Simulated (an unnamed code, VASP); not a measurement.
**W in VASP and in the unnamed code**

```
W
1.0
    -1.56769    1.56769    1.56769
     1.56769   -1.56769    1.56769
     1.56769    1.56769   -1.56769
W
1
Direct
  0.00000 0.00000 0.00000
```

Alike in both runs: task single point; functional LDA; k mesh 14 × 14 × 14; occupations methfessel-paxton of order 1, width 0.03 eV; no spin polarisation.

|  | VASP | unnamed code |
| --- | --- | --- |
| version | VASP 6.6.1 | unnamed code |
| potentials or method | VASP PAW LDA potentials, release 64 (W_sv), cutoff 520 eV | plane waves (420 eV) with PAW, scalar-relativistic |
| valence electrons in the cell | 14 | 14 |

VASP gave:

- pressure (GPa): 1.8

Task: What did the unnamed code give for the same quantities?

Result: Pressure (GPa): -0.1.

LDA's correlation is that of Perdew and Zunger in VASP and of Perdew and Wang (1992) in the unnamed code.

Spin-orbit coupling is off throughout.

Time and hardware:

- unnamed code: 0.52 s of wall time on 2 threads of an Arm Neoverse V2, started by `dft run input.yaml --threads 2 --pin off --max-ram 5120MiB --backend cpu --events-out ev --progress --plain --runs-dir out`.

Each time is that of a single run on a shared host, so it is rough. A time includes anything else that the run computed. The unnamed code was a development build.
